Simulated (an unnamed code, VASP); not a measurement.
Cs3Sc2 in VASP and in the unnamed code

```
CELL_PARAMETERS angstrom
4.99041 0.00000 0.00000
0.00000 4.99041 0.00000
0.00000 0.00000 11.30040
ATOMIC_POSITIONS crystal
Cs 0.00000 0.00000 0.87342
Cs 0.50000 0.00000 0.26638
Cs 0.00000 0.50000 0.26638
Sc 0.50000 0.50000 0.57966
Sc 0.00000 0.00000 0.54935
```

Alike in both runs: functional PBE; k mesh 3 × 3 × 2; occupations gaussian, width 0.2 eV; no spin polarisation.

The unnamed code relaxed the structure, and its values are those at the end. VASP's run is a single point on that final structure, the one shown.

|  | VASP | unnamed code |
| --- | --- | --- |
| version | VASP 6.6.1 | unnamed code |
| potentials or method | VASP PAW PBE potentials, release 64 (Cs_sv, Sc_sv) | scalar-relativistic, plane waves, PAW |
| plane-wave cutoff (eV) | 500 | 420 |
| valence electrons in the cell | 49 | 49 |

|  | VASP | unnamed code | unnamed code less VASP |
| --- | --- | --- | --- |
| gap on the k mesh at the Fermi level (eV) | none | none | - |
| pressure (GPa) | 0.2 | 0.2 | -0.02 |
| rms of the force components (eV/Å) | 0.014 | 0.016 | +0.0019 |

A gap of «none» marks a metal or a gap that the smearing closes.

The k mesh is coarse, so the values compare programs but aren't converged. Spin-orbit coupling is off throughout.

Time and hardware:

|  | VASP | unnamed code |
| --- | --- | --- |
| wall time | not given | 38 s |
| run on | 1 core | 1 thread |
| processor | Intel Xeon (Emerald Rapids) | AMD EPYC 9R45 (Zen 5) |
| launch command | `mpirun -np 1 vasp_std > vasp.out` | `dft run input.yaml --threads 1 --pin off --max-ram 2560MiB --backend cpu --events-out ev --progress --plain --runs-dir out` |

Each run was timed once on a host shared with other jobs, which can slow it. The unnamed code's time covers its whole relaxation, of 16 steps. The unnamed code was a development build.
